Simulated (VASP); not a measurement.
# Hf (Im-3m) in VASP: single point with PBEsol

Aim: the single point of Hf with PBEsol.

All numbers are computed with VASP 6.6.1; they aren't measurements. Logs are shortened: lines on timing, memory, paths and dates and some standing lists are left out, and cuts for length are marked.

## Step 1: The cell of the first run

Symmetry: Im-3m, No. 229, cubic system. Conventional cell: a = 3.535 Å, b = 3.535 Å, c = 3.535 Å, α = 90.00°, β = 90.00°, γ = 90.00°. Within 4.0 Å of Hf (site symmetry m-3m) lie 14 Hf at 3.06 to 3.53 Å.

This isn't the form of Hf at room conditions, which is hcp.

## Step 2: Single point, PBEsol

File INCAR:

```
SYSTEM = Hf
ALGO = Normal
EDIFF = 1E-6
ENCUT = 500
GGA = PS
GGA_COMPAT = .False.
ISIF = 2
ISMEAR = 0
LASPH = .True.
LCHARG = .False.
LREAL = .False.
LWAVE = .False.
NBANDS = 11
NELM = 120
PREC = Accurate
SIGMA = 0.1
```

File KPOINTS:

```
k-points
0
Gamma
  8 8 8
  0 0 0
```

File POSCAR:

```
Hf
1.0
   -1.7674920948      1.7674920948      1.7674920948
    1.7674920948     -1.7674920948      1.7674920948
    1.7674920948      1.7674920948     -1.7674920948
Hf
1
Direct
    0.0000000000      0.0000000000      0.0000000000
```

Potentials or basis: VASP PAW PBE potentials, release 64 (Hf_pv).

Started as:

```sh
> cat potpaw_PBE.64/Hf_pv/POTCAR > POTCAR
> mpirun -np 1 vasp_std > vasp.out
```

OUTCAR:

```text
SYSTEM = Hf
   EDIFF = 1E-6
   ENCUT = 500
   GGA = PS
   ISIF = 2
   ISMEAR = 0
   LASPH = .True.
   LREAL = .False.
   NELM = 120
   PREC = Accurate

 ion  position               nearest neighbor table
   1  0.000  0.000  0.000-

  LATTYP: Found a body centered cubic cell.
 ALAT       =     3.5349841896

  Lattice vectors:

 A1 = (  -1.7674920948,   1.7674920948,   1.7674920948)
 A2 = (   1.7674920948,  -1.7674920948,   1.7674920948)
 A3 = (   1.7674920948,   1.7674920948,  -1.7674920948)

Analysis of symmetry for initial positions (statically):
=====================================================================
 Subroutine PRICEL returns:
 Original cell was already a primitive cell.

 Routine SETGRP: Setting up the symmetry group for a
 body centered cubic supercell.

 Subroutine GETGRP returns: Found 48 space group operations
 (whereof 48 operations were pure point group operations)
 out of a pool of 48 trial point group operations.

The static configuration has the point symmetry O_h .

Analysis of symmetry for dynamics (positions and initial velocities):
=====================================================================
 Subroutine PRICEL returns:
 Original cell was already a primitive cell.

 Routine SETGRP: Setting up the symmetry group for a
 body centered cubic supercell.

 Subroutine GETGRP returns: Found 48 space group operations
 (whereof 48 operations were pure point group operations)
 out of a pool of 48 trial point group operations.

The dynamic configuration has the point symmetry O_h .

 Subroutine INISYM returns: Found 48 space group operations
 (whereof 48 operations are pure point group operations),
 and found     1 'primitive' translations

----------------------------------------------------------------------------------------

                                     Primitive cell

  volume of cell :      22.0868

  direct lattice vectors                    reciprocal lattice vectors
    -1.767492095  1.767492095  1.767492095     0.000000000  0.282886697  0.282886697
     1.767492095 -1.767492095  1.767492095     0.282886697  0.000000000  0.282886697
     1.767492095  1.767492095 -1.767492095     0.282886697  0.282886697  0.000000000

  length of vectors
     3.061386110  3.061386110  3.061386110     0.400062203  0.400062203  0.400062203

  position of ions in fractional coordinates (direct lattice)
     0.000000000  0.000000000  0.000000000

  ion indices of the primitive-cell ions
   primitive index   ion index
                 1           1

----------------------------------------------------------------------------------------

 KPOINTS: k-points

Automatic generation of k-mesh.
 Grid dimensions read from file:
 generate k-points for:    8    8    8

 Generating k-lattice:

  Cartesian coordinates                     Fractional coordinates (reciprocal lattice)
     0.000000000  0.035360837  0.035360837     0.125000000  0.000000000  0.000000000
     0.035360837  0.000000000  0.035360837     0.000000000  0.125000000  0.000000000
     0.035360837  0.035360837  0.000000000     0.000000000  0.000000000  0.125000000

  Length of vectors
     0.050007775  0.050007775  0.050007775

  Shift w.r.t. Gamma in fractional coordinates (k-lattice)
     0.000000000  0.000000000  0.000000000

 Subroutine IBZKPT returns following result:
 ===========================================

 Found     29 irreducible k-points:

 Following reciprocal coordinates:
            Coordinates               Weight
  0.000000  0.000000  0.000000      1.000000
  0.125000  0.000000  0.000000     12.000000
  0.250000  0.000000  0.000000     12.000000
  0.375000  0.000000  0.000000     12.000000
  0.500000  0.000000  0.000000      6.000000
  0.125000  0.125000  0.000000     24.000000
[... 16 lines left out ...]
 -0.250000  0.250000  0.250000      6.000000
 -0.375000  0.375000  0.250000     24.000000
 [... further k-points ...]
   k-points           NKPTS =     29   k-points in BZ     NKDIM =     29   number of bands    NBANDS=     11
   number of dos      NEDOS =    301   number of ions     NIONS =      1
   total plane-waves  NPLWV =  13824
   dimension x,y,z NGX =    24 NGY =   24 NGZ =   24
   dimension x,y,z NGXF=    48 NGYF=   48 NGZF=   48
   ions per type =               1
   NGX,Y,Z   is equivalent  to a cutoff of  13.03, 13.03, 13.03 a.u.
   NGXF,Y,Z  is equivalent  to a cutoff of  26.07, 26.07, 26.07 a.u.
 SYSTEM =  Hf
   PREC   = accura    normal or accurate (medium, high low for compatibility)
   ISTART =      0    job   : 0-new  1-cont  2-samecut
   ICHARG =      2    charge: 1-file 2-atom 10-const
   ISPIN  =      1    spin polarized calculation?
   LNONCOLLINEAR =      F non collinear calculations
   LSORBIT =      F    spin-orbit coupling
   LASPH  =      T    aspherical Exc in radial PAW
   ENCUT  =  500.0 eV  36.75 Ry    6.06 a.u.   5.58  5.58  5.58*2*pi/ulx,y,z
   NELM   =    120;   NELMIN=  2; NELMDL= -5     # of ELM steps
   EDIFF  = 0.1E-05   stopping-criterion for ELM
   LREAL  =      F    real-space projection
   EDIFFG = 0.1E-04   stopping-criterion for IOM
   NSW    =      0    number of steps for IOM
   IBRION =     -1    ionic relax: 0-MD 1-quasi-New 2-CG
   NFREE  =      0    steps in history (QN), initial steepest desc. (CG)
   ISIF   =      2    stress and relaxation
   ISYM   =      2    0-nonsym 1-usesym 2-fastsym
   POTIM  = 0.5000    time-step for ionic-motion
   TEBEG  =    0.0;   TEEND  =   0.0 temperature during run
   PSTRESS=    0.0 pullay stress
   NELECT =      10.0000    total number of electrons
   NUPDOWN=      -1.0000    fix difference up-down
   EMIN   =  10.00;   EMAX   =-10.00  energy-range for DOS
   EFERMI =   0.00;   METHOD = LEGACY
   ISMEAR =     0;   SIGMA  =   0.10  broadening in eV -4-tet -1-fermi 0-gaus
   EFERMI_NEDOS =   21; number of points for ismear=-14 and -15
   IALGO  =     38    algorithm
   IMIX   =      4    mixing-type and parameters
     AMIX     =   0.40;   BMIX     =  1.00
     AMIX_MAG =   1.60;   BMIX_MAG =  1.00
  volume/ion in A,a.u.               =      22.09       149.05
  Fermi-wavevector in a.u.,A,eV,Ry     =   1.257083  2.375543 21.500718  1.580258
  Thomas-Fermi vector in A             =   2.390760
   LORBIT       =      0    0 simple, 1 ext, 2 COOP (PROOUT), +10 PAW based schemes
   GGA     = PS    functional components
   LHFCALC =     F    Hartree Fock is set to
   AEXX    =    0.0000 exact exchange contribution
   IVDW    =     0    specifies the selected vdW correction
   LEPSILON=     F    determine dielectric tensor
   LRPA    =     F    only Hartree local field effects (RPA)
 non-spin polarized calculation
 Gauss-broadening in eV      SIGMA  =   0.10
  energy-cutoff  :      500.00
  volume of cell :       22.09
 maximum number of plane-waves:       586
 NGX is ok and might be reduce to    24

 number of electron      10.0000000 magnetization

 Free energy of the ion-electron system (eV)
  ---------------------------------------------------
  ext. energy  EPLUGINS =         0.00000000
  ---------------------------------------------------
  free energy    TOTEN  =       -10.33476809 eV

  energy without entropy =      -10.32526401  energy(sigma->0) =      -10.33001605

 E-fermi :   4.4731     XC(G=0): -11.4503

 val. band max:        4.4265739746   @ k =  -0.3750   0.3750   0.1250
 cond. band min:       4.4830148975   @ k =   0.2500   0.2500   0.0000
 fundamental gap:      0.0564409229
 Fermi energy:         4.4731187419

 k-point     1 :       0.0000    0.0000    0.0000
  band No.  band energies     occupation
      1     -25.2376      2.00000
      2     -25.2376      2.00000
      3     -25.2376      2.00000
      4      -2.5826      2.00000
      5       6.0172      0.00000
      6       6.0172      0.00000
      7       6.0172      0.00000
      8       8.8499      0.00000
      9       8.8499      0.00000
     10      17.8853      0.00000
     11      17.8853      0.00000

 k-point     2 :       0.1250    0.0000    0.0000
  band No.  band energies     occupation
      1     -25.3719      2.00000
      2     -25.2795      2.00000
      3     -25.2382      2.00000
      4      -2.0089      2.00000
      5       5.6328      0.00000
      6       5.8113      0.00000
      7       6.5924      0.00000
      8       8.3627      0.00000
      9       8.8535      0.00000
     10      17.7832      0.00000
     11      18.3648      0.00000

 k-point     3 :       0.2500    0.0000    0.0000
  band No.  band energies     occupation
      1     -25.6833      2.00000
      2     -25.3792      2.00000
      3     -25.2397      2.00000
      4      -0.5619      2.00000
      5       4.8520      0.00000
      6       5.0442      0.00000
      7       8.2356      0.00000
      8       8.3349      0.00000
      9       9.0011      0.00000
     10      17.7700      0.00000
     11      18.0200      0.00000

 k-point     4 :       0.3750    0.0000    0.0000
  band No.  band energies     occupation
      1     -25.9786      2.00000
      2     -25.4768      2.00000
      3     -25.2413      2.00000
      4       0.7617      2.00000
      5       4.2081      1.99982
      6       4.9542      0.00000
      7       8.7271      0.00000
      8       9.4028      0.00000
      9      10.6079      0.00000
     10      16.0421      0.00000
     11      16.1776      0.00000

 k-point     5 :       0.5000    0.0000    0.0000
  band No.  band energies     occupation
      1     -26.0968      2.00000
      2     -25.5167      2.00000
      3     -25.2420      2.00000
      4       1.0802      2.00000
      5       3.9696      2.00000
      6       5.6421      0.00000
      7       8.6758      0.00000
      8       9.6964      0.00000
      9      12.2244      0.00000
     10      14.8343      0.00000
     11      15.0742      0.00000
[... 211 lines left out ...]
 k-point    21 :      -0.3750   -0.3750    0.1250
  band No.  band energies     occupation
      1     -25.8608      2.00000
      2     -25.8608      2.00000
      3     -25.4058      2.00000
      4       3.4917      2.00000
      5       3.4917      2.00000
      6       3.7337      2.00000
      7       9.0940      0.00000
      8       9.0940      0.00000
      9      12.6733      0.00000
     10      15.2638      0.00000
     11      15.2638      0.00000

 k-point    22 :       0.2500    0.2500    0.2500
  band No.  band energies     occupation
      1     -25.6680      2.00000
      2     -25.6680      2.00000
      3     -25.6680      2.00000
      4       3.8609      2.00000
      5       3.8609      2.00000
      6       3.8609      2.00000
      7       9.8544      0.00000
      8       9.8544      0.00000
      9      10.2241      0.00000
     10      16.0747      0.00000
     11      16.0747      0.00000

 k-point    23 :      -0.2500    0.2500    0.2500
  band No.  band energies     occupation
      1     -25.6994      2.00000
      2     -25.5322      2.00000
      3     -25.5322      2.00000
      4       1.1534      2.00000
      5       4.3993      1.70327
      6       6.2936      0.00000
      7       6.2936      0.00000
      8       8.1675      0.00000
      9       9.5372      0.00000
     10      17.2951      0.00000
     11      17.8161      0.00000

 k-point    24 :      -0.3750    0.3750    0.2500
  band No.  band energies     occupation
      1     -25.8790      2.00000
      2     -25.6376      2.00000
      3     -25.5577      2.00000
      4       2.2610      2.00000
      5       3.3967      2.00000
      6       6.3071      0.00000
      7       6.8143      0.00000
      8       9.6116      0.00000
      9      10.0761      0.00000
     10      16.7512      0.00000
     11      17.8048      0.00000

 [... further k-points ...]

------------------------ aborting loop because EDIFF is reached ----------------------------------------

  FORCE on cell =-STRESS in cart. coord.  units (eV):
  Direction    XX          YY          ZZ          XY          YZ          ZX
  --------------------------------------------------------------------------------------
  -------------------------------------------------------------------------------------
  Total       -0.5616124     -0.5616124     -0.5616124     -0.0000000     -0.0000000      0.0000000
  in kB      -40.7394223    -40.7394223    -40.7394223     -0.0000000     -0.0000000      0.0000000
  external PRESSURE =     -40.7394223 kB  Pullay stress =       0.0000000 kB

 VOLUME and BASIS-vectors are now :
 -----------------------------------------------------------------------------
  energy-cutoff  :      500.00
  volume of cell :       22.09
      direct lattice vectors                 reciprocal lattice vectors
    -1.767492095  1.767492095  1.767492095     0.000000000  0.282886697  0.282886697
     1.767492095 -1.767492095  1.767492095     0.282886697  0.000000000  0.282886697
     1.767492095  1.767492095 -1.767492095     0.282886697  0.282886697  0.000000000

 POSITION                                       TOTAL-FORCE (eV/Angst)
 -----------------------------------------------------------------------------------
      0.00000      0.00000      0.00000        -0.000000     -0.000000      0.000000
 -----------------------------------------------------------------------------------
    total drift:                               -0.000000      0.000000     -0.000000

  FREE ENERGIE OF THE ION-ELECTRON SYSTEM (eV)
  ---------------------------------------------------
  free  energy   TOTEN  =       -10.3347680903 eV

  energy  without entropy=      -10.3252640106  energy(sigma->0) =      -10.33001605
```

Run time: 6.3 s. Hardware: 1 thread of Intel Xeon 8481C, shared host; peak memory 0.14 GiB.

Results:

```
Free energy            : -10.3348 eV
Pressure               : -4.1 GPa
Band gap on the k mesh : zero (bands 5 and 6 overlap by 2.28 eV)
```

Caveat: the cell stands under tension; the PAW data sets were made with another functional, which shifts forces and pressure a little; spin-orbit coupling is left out, which moves the levels of the heavy elements.

The gap in the log of VASP goes by the Fermi energy; the results here count the filled bands.